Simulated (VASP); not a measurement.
# PbF2 (Fm-3m) in VASP: further runs

The runs below take PbF2 through single point, relaxation of cell and atoms, with LDA.

Program: VASP 6.6.1. These are calculated values, not measurements. Logs are shortened: lines on timing, memory, paths and dates and some standing lists are left out, and cuts for length are marked.

**1. The cell of the first run**

The structure is cubic, space group Fm-3m (No. 225). Conventional cell: a = 5.916 Å, b = 5.916 Å, c = 5.916 Å, α = 90.00°, β = 90.00°, γ = 90.00°. Pb (site symmetry m-3m) has 8 F at 2.56 Å within 3.4 Å. Within 3.4 Å of F (site symmetry -43m) lie 4 Pb at 2.56 Å and 6 F at 2.96 Å.

**2. Single point, LDA**

File INCAR:

```
PREC = Accurate
ENCUT = 600
EDIFF = 1E-6
ISMEAR = 0
SIGMA = 0.1
LREAL = False
LASPH = True
NELM = 120
ALGO = Normal
ISIF = 2
LWAVE = False
LCHARG = False
GGA = CA
NBANDS = 21
GGA_COMPAT = False
```

File KPOINTS:

```
Automatic mesh
0
Gamma
  6 6 6
```

File POSCAR:

```
PbF2
1.0
    0.0000000000      2.9579484300      2.9579484300
    2.9579484300      0.0000000000      2.9579484300
    2.9579484300      2.9579484300      0.0000000000
Pb F
1 2
Direct
    0.0000000000      0.0000000000      0.0000000000
    0.7500000000      0.7500000000      0.7500000000
    0.2500000000      0.2500000000      0.2500000000
```

Potentials or basis: VASP PAW LDA potentials, release 64 (Pb_d, F).

Started as:

```
$ cat potpaw_LDA.64/Pb_d/POTCAR potpaw_LDA.64/F/POTCAR > POTCAR
$ mpirun -np 1 vasp_std > vasp.out
```

OUTCAR:

```text
PREC = Accurate
   ENCUT = 600
   EDIFF = 1E-6
   ISMEAR = 0
   LREAL = False
   LASPH = True
   NELM = 120
   ISIF = 2
   GGA = CA

 ion  position               nearest neighbor table
   1  0.000  0.000  0.000-   2 2.56   2 2.56   2 2.56   2 2.56   3 2.56   3 2.56   3 2.56   3 2.56

   2  0.750  0.750  0.750-   1 2.56   1 2.56   1 2.56   1 2.56
   3  0.250  0.250  0.250-   1 2.56   1 2.56   1 2.56   1 2.56

  LATTYP: Found a face centered cubic cell.
 ALAT       =     5.9158968600

  Lattice vectors:

 A1 = (   0.0000000000,   2.9579484300,   2.9579484300)
 A2 = (   2.9579484300,   0.0000000000,   2.9579484300)
 A3 = (   2.9579484300,   2.9579484300,   0.0000000000)

Analysis of symmetry for initial positions (statically):
=====================================================================
 Subroutine PRICEL returns:
 Original cell was already a primitive cell.

 Routine SETGRP: Setting up the symmetry group for a
 face centered cubic supercell.

 Subroutine GETGRP returns: Found 48 space group operations
 (whereof 48 operations were pure point group operations)
 out of a pool of 48 trial point group operations.

The static configuration has the point symmetry O_h .

Analysis of symmetry for dynamics (positions and initial velocities):
=====================================================================
 Subroutine PRICEL returns:
 Original cell was already a primitive cell.

 Routine SETGRP: Setting up the symmetry group for a
 face centered cubic supercell.

 Subroutine GETGRP returns: Found 48 space group operations
 (whereof 48 operations were pure point group operations)
 out of a pool of 48 trial point group operations.

The dynamic configuration has the point symmetry O_h .

 Subroutine INISYM returns: Found 48 space group operations
 (whereof 48 operations are pure point group operations),
 and found     1 'primitive' translations

----------------------------------------------------------------------------------------

                                     Primitive cell

  volume of cell :      51.7609

  direct lattice vectors                    reciprocal lattice vectors
     0.000000000  2.957948430  2.957948430    -0.169036077  0.169036077  0.169036077
     2.957948430  0.000000000  2.957948430     0.169036077 -0.169036077  0.169036077
     2.957948430  2.957948430  0.000000000     0.169036077  0.169036077 -0.169036077

  length of vectors
     4.183170787  4.183170787  4.183170787     0.292779075  0.292779075  0.292779075

  position of ions in fractional coordinates (direct lattice)
     0.000000000  0.000000000  0.000000000
     0.750000000  0.750000000  0.750000000
     0.250000000  0.250000000  0.250000000

  ion indices of the primitive-cell ions
   primitive index   ion index
                 1           1
                 2           2
                 3           3

----------------------------------------------------------------------------------------

 KPOINTS: Automatic mesh

Automatic generation of k-mesh.
 Grid dimensions read from file:
 generate k-points for:    6    6    6

 Generating k-lattice:

  Cartesian coordinates                     Fractional coordinates (reciprocal lattice)
    -0.028172680  0.028172680  0.028172680     0.166666667  0.000000000  0.000000000
     0.028172680 -0.028172680  0.028172680     0.000000000  0.166666667  0.000000000
     0.028172680  0.028172680 -0.028172680     0.000000000  0.000000000  0.166666667

  Length of vectors
     0.048796512  0.048796512  0.048796512

  Shift w.r.t. Gamma in fractional coordinates (k-lattice)
     0.000000000  0.000000000  0.000000000

 Subroutine IBZKPT returns following result:
 ===========================================

 Found     16 irreducible k-points:

 Following reciprocal coordinates:
            Coordinates               Weight
  0.000000  0.000000  0.000000      1.000000
  0.166667  0.000000  0.000000      8.000000
  0.333333  0.000000  0.000000      8.000000
  0.500000  0.000000  0.000000      4.000000
  0.166667  0.166667  0.000000      6.000000
  0.333333  0.166667  0.000000     24.000000
[... 8 lines left out ...]
 -0.333333  0.333333  0.166667     24.000000
 -0.333333  0.500000  0.166667     12.000000
   k-points           NKPTS =     16   k-points in BZ     NKDIM =     16   number of bands    NBANDS=     21
   number of dos      NEDOS =    301   number of ions     NIONS =      3
   total plane-waves  NPLWV =  46656
   dimension x,y,z NGX =    36 NGY =   36 NGZ =   36
   dimension x,y,z NGXF=    72 NGYF=   72 NGZF=   72
   ions per type =               1   2
   NGX,Y,Z   is equivalent  to a cutoff of  14.31, 14.31, 14.31 a.u.
   NGXF,Y,Z  is equivalent  to a cutoff of  28.61, 28.61, 28.61 a.u.
 SYSTEM =  unknown system
   PREC   = accura    normal or accurate (medium, high low for compatibility)
   ISTART =      0    job   : 0-new  1-cont  2-samecut
   ICHARG =      2    charge: 1-file 2-atom 10-const
   ISPIN  =      1    spin polarized calculation?
   LNONCOLLINEAR =      F non collinear calculations
   LSORBIT =      F    spin-orbit coupling
   LASPH  =      T    aspherical Exc in radial PAW
   ENCUT  =  600.0 eV  44.10 Ry    6.64 a.u.   8.35  8.35  8.35*2*pi/ulx,y,z
   NELM   =    120;   NELMIN=  2; NELMDL= -5     # of ELM steps
   EDIFF  = 0.1E-05   stopping-criterion for ELM
   LREAL  =      F    real-space projection
   EDIFFG = 0.1E-04   stopping-criterion for IOM
   NSW    =      0    number of steps for IOM
   IBRION =     -1    ionic relax: 0-MD 1-quasi-New 2-CG
   NFREE  =      0    steps in history (QN), initial steepest desc. (CG)
   ISIF   =      2    stress and relaxation
   ISYM   =      2    0-nonsym 1-usesym 2-fastsym
   POTIM  = 0.5000    time-step for ionic-motion
   TEBEG  =    0.0;   TEEND  =   0.0 temperature during run
   PSTRESS=    0.0 pullay stress
   NELECT =      28.0000    total number of electrons
   NUPDOWN=      -1.0000    fix difference up-down
   EMIN   =  10.00;   EMAX   =-10.00  energy-range for DOS
   EFERMI =   0.00;   METHOD = LEGACY
   ISMEAR =     0;   SIGMA  =   0.10  broadening in eV -4-tet -1-fermi 0-gaus
   EFERMI_NEDOS =   21; number of points for ismear=-14 and -15
   IALGO  =     38    algorithm
   IMIX   =      4    mixing-type and parameters
     AMIX     =   0.40;   BMIX     =  1.00
     AMIX_MAG =   1.60;   BMIX_MAG =  1.00
  volume/ion in A,a.u.               =      17.25       116.43
  Fermi-wavevector in a.u.,A,eV,Ry     =   1.333911  2.520727 24.209105  1.779319
  Thomas-Fermi vector in A             =   2.462733
   LORBIT       =      0    0 simple, 1 ext, 2 COOP (PROOUT), +10 PAW based schemes
   GGA     = CA    functional components
   LHFCALC =     F    Hartree Fock is set to
   AEXX    =    0.0000 exact exchange contribution
   IVDW    =     0    specifies the selected vdW correction
   LEPSILON=     F    determine dielectric tensor
   LRPA    =     F    only Hartree local field effects (RPA)
 non-spin polarized calculation
 Gauss-broadening in eV      SIGMA  =   0.10
  energy-cutoff  :      600.00
  volume of cell :       51.76
 maximum number of plane-waves:      1759
 NGX is ok and might be reduce to    36

 number of electron      28.0000009 magnetization

 Free energy of the ion-electron system (eV)
  ---------------------------------------------------
  ext. energy  EPLUGINS =         0.00000000
  ---------------------------------------------------
  free energy    TOTEN  =       -15.92659089 eV

  energy without entropy =      -15.92659089  energy(sigma->0) =      -15.92659089

 E-fermi :   2.0528     XC(G=0): -10.0936

 val. band max:        1.5539925100   @ k =  -0.3333   0.3333   0.1667
 cond. band min:       5.7965672211   @ k =   0.5000   0.5000   0.0000
 fundamental gap:      4.2425747111
 Fermi energy:         2.0527576983

 k-point     1 :       0.0000    0.0000    0.0000
  band No.  band energies     occupation
      1     -19.1797      2.00000
      2     -18.4977      2.00000
      3     -12.7687      2.00000
      4     -12.7687      2.00000
      5     -12.7687      2.00000
      6     -12.6931      2.00000
[... 13 lines left out ...]
     20      16.4192      0.00000
     21      18.8103      0.00000

 k-point     2 :       0.1667    0.0000    0.0000
  band No.  band energies     occupation
      1     -19.1224      2.00000
      2     -18.5502      2.00000
      3     -12.7575      2.00000
      4     -12.7575      2.00000
      5     -12.7079      2.00000
      6     -12.6926      2.00000
[... 13 lines left out ...]
     20      15.7787      0.00000
     21      17.8046      0.00000

 k-point     3 :       0.3333    0.0000    0.0000
  band No.  band energies     occupation
      1     -18.9861      2.00000
      2     -18.6723      2.00000
      3     -12.7460      2.00000
      4     -12.7460      2.00000
      5     -12.6803      2.00000
      6     -12.6803      2.00000
[... 13 lines left out ...]
     20      15.1675      0.00000
     21      16.2531      0.00000

 k-point     4 :       0.5000    0.0000    0.0000
  band No.  band energies     occupation
      1     -18.8665      2.00000
      2     -18.7823      2.00000
      3     -12.7457      2.00000
      4     -12.7457      2.00000
      5     -12.6686      2.00000
      6     -12.6686      2.00000
[... 13 lines left out ...]
     20      14.9975      0.00000
     21      15.6013      0.00000

 k-point     5 :       0.1667    0.1667    0.0000
  band No.  band energies     occupation
      1     -19.1050      2.00000
      2     -18.5653      2.00000
      3     -12.7455      2.00000
      4     -12.7455      2.00000
      5     -12.7021      2.00000
      6     -12.7004      2.00000
[... 13 lines left out ...]
     20      16.6698      0.00000
     21      17.8609      0.00000
[... 190 lines left out ...]
     20      17.9331      0.00000
     21      18.5755      0.00000

 k-point    14 :       0.5000    0.3333    0.1667
  band No.  band energies     occupation
      1     -18.9097      2.00000
      2     -18.7323      2.00000
      3     -12.7177      2.00000
      4     -12.7021      2.00000
      5     -12.6918      2.00000
      6     -12.6501      2.00000
[... 13 lines left out ...]
     20      17.2344      0.00000
     21      18.0174      0.00000

 k-point    15 :      -0.3333    0.3333    0.1667
  band No.  band energies     occupation
      1     -18.8271      2.00000
      2     -18.8060      2.00000
      3     -12.7156      2.00000
      4     -12.6991      2.00000
      5     -12.6762      2.00000
      6     -12.6216      2.00000
[... 13 lines left out ...]
     20      17.8281      0.00000
     21      17.8759      0.00000

 k-point    16 :      -0.3333    0.5000    0.1667
  band No.  band energies     occupation
      1     -18.8419      2.00000
      2     -18.7856      2.00000
      3     -12.7216      2.00000
      4     -12.6776      2.00000
      5     -12.6731      2.00000
      6     -12.6349      2.00000
[... 13 lines left out ...]
     20      16.6728      0.00000
     21      17.8897      0.00000

------------------------ aborting loop because EDIFF is reached ----------------------------------------

  FORCE on cell =-STRESS in cart. coord.  units (eV):
  Direction    XX          YY          ZZ          XY          YZ          ZX
  --------------------------------------------------------------------------------------
  -------------------------------------------------------------------------------------
  Total       -1.3559057     -1.3559057     -1.3559057      0.0000000      0.0000000      0.0000000
  in kB      -41.9699339    -41.9699339    -41.9699339      0.0000000      0.0000000      0.0000000
  external PRESSURE =     -41.9699339 kB  Pullay stress =       0.0000000 kB

 VOLUME and BASIS-vectors are now :
 -----------------------------------------------------------------------------
  energy-cutoff  :      600.00
  volume of cell :       51.76
      direct lattice vectors                 reciprocal lattice vectors
     0.000000000  2.957948430  2.957948430    -0.169036077  0.169036077  0.169036077
     2.957948430  0.000000000  2.957948430     0.169036077 -0.169036077  0.169036077
     2.957948430  2.957948430  0.000000000     0.169036077  0.169036077 -0.169036077

 POSITION                                       TOTAL-FORCE (eV/Angst)
 -----------------------------------------------------------------------------------
      0.00000      0.00000      0.00000        -0.000000     -0.000000      0.000000
      4.43692      4.43692      4.43692        -0.000000     -0.000000     -0.000000
      1.47897      1.47897      1.47897         0.000000      0.000000      0.000000
 -----------------------------------------------------------------------------------
    total drift:                                0.000000      0.000000      0.000000

  FREE ENERGIE OF THE ION-ELECTRON SYSTEM (eV)
  ---------------------------------------------------
  free  energy   TOTEN  =       -15.9265908852 eV

  energy  without entropy=      -15.9265908852  energy(sigma->0) =      -15.92659089
```

It took 14 s on 1 thread of Intel Xeon 8481C, shared host; peak memory 0.17 GiB.

What came out:

```
Free energy            : -15.9266 eV
Pressure               : -4.2 GPa
Band gap on the k mesh : 4.24 eV (least direct gap 4.38 eV)
```

Caveat: the cell stands under tension; spin-orbit coupling is left out, which moves the levels of the heavy elements. A k mesh can miss the band edges.

**3. Relaxation of cell and atoms, LDA**

File INCAR:

```
SYSTEM = PbF2
PREC = Accurate
ENCUT = 600
EDIFF = 1E-7
ISMEAR = 0
SIGMA = 0.02
LREAL = .False.
LASPH = .True.
NELM = 120
ALGO = Normal
ISIF = 3
LWAVE = .False.
LCHARG = .False.
GGA = CA
IBRION = 2
NSW = 100
EDIFFG = -0.002
GGA_COMPAT = .False.
NELMIN = 4
```

File KPOINTS:

```
Automatic mesh
0
Gamma
  6 6 6
  0 0 0
```

POSCAR is that of step 2.

Potentials or basis: VASP PAW LDA potentials, release 64 (Pb_d, F).

Started as:

```
$ cat potpaw_LDA.64/Pb_d/POTCAR potpaw_LDA.64/F/POTCAR > POTCAR
$ mpirun -np 1 vasp_std > vasp.out
```

OUTCAR:

```text
SYSTEM = PbF2
   PREC = Accurate
   ENCUT = 600
   EDIFF = 1E-7
   ISMEAR = 0
   LREAL = .False.
   LASPH = .True.
   NELM = 120
   ISIF = 3
   GGA = CA
   IBRION = 2
   NSW = 100
   EDIFFG = -0.002
   NELMIN = 4

 ion  position               nearest neighbor table
   1  0.000  0.000  0.000-   2 2.56   2 2.56   2 2.56   2 2.56   3 2.56   3 2.56   3 2.56   3 2.56

   2  0.750  0.750  0.750-   1 2.56   1 2.56   1 2.56   1 2.56
   3  0.250  0.250  0.250-   1 2.56   1 2.56   1 2.56   1 2.56

  LATTYP: Found a face centered cubic cell.
 ALAT       =     5.9158968600

  Lattice vectors:

 A1 = (   0.0000000000,   2.9579484300,   2.9579484300)
 A2 = (   2.9579484300,   0.0000000000,   2.9579484300)
 A3 = (   2.9579484300,   2.9579484300,   0.0000000000)

Analysis of symmetry for initial positions (statically):
[... 172 lines left out ...]
 val. band max:        1.5539938697   @ k =  -0.3333   0.3333   0.1667
 cond. band min:       5.7965775816   @ k =   0.5000   0.5000   0.0000
 fundamental gap:      4.2425837119
 Fermi energy:         1.7237097915

 k-point     1 :       0.0000    0.0000    0.0000
  band No.  band energies     occupation
      1     -19.1797      2.00000
      2     -18.4977      2.00000
      3     -12.7684      2.00000
      4     -12.7684      2.00000
      5     -12.7684      2.00000
      6     -12.6928      2.00000
[... 398 lines left out ...]
--------------------------------------- Ionic step        3  -------------------------------------------

 number of electron      28.0000002 magnetization

 Free energy of the ion-electron system (eV)
  ---------------------------------------------------
  ext. energy  EPLUGINS =         0.00000000
  ---------------------------------------------------
  free energy    TOTEN  =       -15.96419055 eV

  energy without entropy =      -15.96419055  energy(sigma->0) =      -15.96419055

 E-fermi :   2.3544     XC(G=0): -10.3668

 val. band max:        2.2510576298   @ k =  -0.3333   0.3333   0.1667
 cond. band min:       6.4863626614   @ k =   0.5000   0.5000   0.0000
 fundamental gap:      4.2353050316
 Fermi energy:         2.3543731150

 k-point     1 :       0.0000    0.0000    0.0000
  band No.  band energies     occupation
      1     -18.9518      2.00000
      2     -18.1585      2.00000
      3     -12.1584      2.00000
      4     -12.1584      2.00000
      5     -12.1584      2.00000
      6     -12.0530      2.00000
[... 355 lines left out ...]
  FREE ENERGIE OF THE ION-ELECTRON SYSTEM (eV)
  ---------------------------------------------------
  free  energy   TOTEN  =       -15.9641905546 eV

  energy  without entropy=      -15.9641905546  energy(sigma->0) =      -15.96419055

 reached required accuracy - stopping structural energy minimisation
```

Run time: 56 s. Hardware: 1 thread of Intel Xeon 8481C, shared host; peak memory 0.18 GiB.

Results:

```yaml
Free_energy: -15.9642 eV
Relaxed_volume: 16.34 Å³/atom
Relaxed_cell: a = 4.108 Å, b = 4.108 Å, c = 4.108 Å, α = 60.00°, β = 60.00°, γ = 60.00°
Space_group_after_relaxing_to_0.1_Å: Fm-3m (No. 225)
Energy_gained_by_relaxing: 12.5 meV/atom
Ionic_steps: 3
Pressure_after_relaxing: 0.0 GPa
Band_gap_on_the_k_mesh: 4.24 eV (least direct gap 4.37 eV)
```

The path:
```
step  energy change (eV)  largest force (eV/Å)  pressure (GPa)  volume (Å³)
   1              0.0000                0.0000           -4.19        51.76
   2             -0.0357                0.0000            1.08        48.45
   3             -0.0376                0.0000            0.00        49.03
```

Final structure:
```cif
data_structure
_symmetry_space_group_name_H-M 'P 1'
_symmetry_Int_Tables_number 1
_cell_length_a 4.1083
_cell_length_b 4.1083
_cell_length_c 4.1083
_cell_angle_alpha 60.000
_cell_angle_beta 60.000
_cell_angle_gamma 60.000
_cell_volume 49.03
loop_
_atom_site_label
_atom_site_type_symbol
_atom_site_fract_x
_atom_site_fract_y
_atom_site_fract_z
_atom_site_occupancy
Pb1 Pb 0.00000 0.00000 0.00000 1
F1 F 0.75000 0.75000 0.75000 1
F2 F 0.25000 0.25000 0.25000 1
```

Caveat: spin-orbit coupling is left out, which moves the levels of the heavy elements. A k mesh can miss the band edges.
